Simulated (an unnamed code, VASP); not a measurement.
One calculation of GaN, two programs

The input POSCAR:

```
GaN
1.0
    3.1754228822      0.0000000000      0.0000000000
   -1.5877114411      2.7499968837      0.0000000000
    0.0000000000      0.0000000000     21.3200000000
Ga N
1 1
Direct
    0.0000000000      0.0000000000      0.6471784662
    0.3333333333      0.6666666667      0.6478970565
```

INCAR.step1

```
ALGO = Normal ; DIPOL = 0.5 0.5 0.648
EDIFF = 1E-5 ; ENCUT = 580
GGA = PE ; GGA_COMPAT = False
IDIPOL = 3 ; ISMEAR = 0
LASPH = True ; LCHARG = False
LDIPOL = True ; LREAL = False
LWAVE = True ; NBANDS = 16
NELM = 120 ; NELMDL = -8
PREC = Accurate ; SIGMA = 0.04
```

INCAR.step2

```
ALGO = Normal ; BPARAM = 11.95
CPARAM = 0.0093 ; DIPOL = 0.5 0.5 0.648
EDIFF = 1E-6 ; ENCUT = 580
GGA_COMPAT = False ; IDIPOL = 3
ISIF = 2 ; ISMEAR = 0
ISTART = 1 ; IVDW_NL = 2
LASPH = True ; LCHARG = True
LDIPOL = True ; LELF = True
LMIXTAU = True ; LREAL = False
LUSE_VDW = True ; LVACPOTAV = True
LVHAR = True ; LWAVE = False
METAGGA = R2SCAN ; NBANDS = 16
NELM = 120 ; PREC = Accurate
SIGMA = 0.04
```

KPOINTS

```
k-points
0
Gamma
  12 12 1
```

Input for the unnamed code:

```yaml
crystal:
  lattice:
    - [3.1754229733, 0.0, 0.0]
    - [-1.5877114866, 2.7499969626, 0.0]
    - [0.0, 0.0, 21.32]
  atoms:
    - { symbol: Ga, position: [0.0, 0.0, 0.6471784715] }
    - { symbol: "N", position: [0.3333333333, 0.6666666667, 0.6478970619] }
basis:
  ecutwfc: 500
kpoints:
  mp_grid: { grid: [12, 12, 1] }
hamiltonian:
  xc: r2scan
  dispersion: rvv10
  pseudopotentials: { kind: paw, paw: { folder: soft_1 } }
scf:
  occupations: { method: gaussian, width: 0.04 }
  n_extra_bands: 6
  max_iter: 160
output:
  forces: true
  eigenvalues: true
  write_density: true
  write_potential: true
  elf: true
  volumetric_format: npy
efield:
  axis: 3
  dipole_correction: true
```

Alike in both runs: task single point; functional r2SCAN; dispersion rVV10; k mesh 12 × 12 × 1; occupations gaussian, width 0.04 eV; no spin polarisation.

|  | VASP | unnamed code |
| --- | --- | --- |
| version | VASP 6.6.1 | unnamed code |
| potentials or method | VASP PAW PBE potentials, release 64 (Ga_d, N), cutoff 580 eV | scalar-relativistic, plane waves, PAW |
| valence electrons in the cell | 18 | 18 |

```tsv
	VASP	unnamed code	unnamed code less VASP
gap on the k mesh at the Fermi level (eV)	2.75	2.75	+0.005
least direct gap on the mesh (eV)	2.90	2.91	+0.015
rms of the force components (eV/Å)	0.033	0.036	+0.0021
```

VASP's potentials were made for PBE, not for r2SCAN. Atom by atom the forces differ by 0.002 eV/Å (rms over components). The unnamed code's warnings: xc potential rough in thin density.

Time and hardware:

- unnamed code: 14 s of wall time on 2 threads of an Arm Neoverse V2, started by `dft run input.yaml --threads 2 --pin off --max-ram 5120MiB --backend cpu --events-out ev --progress --plain --runs-dir out`.

Each run was timed once on a shared host, so it is rough. A run may also have computed things that aren't shown. The unnamed code was a development build.
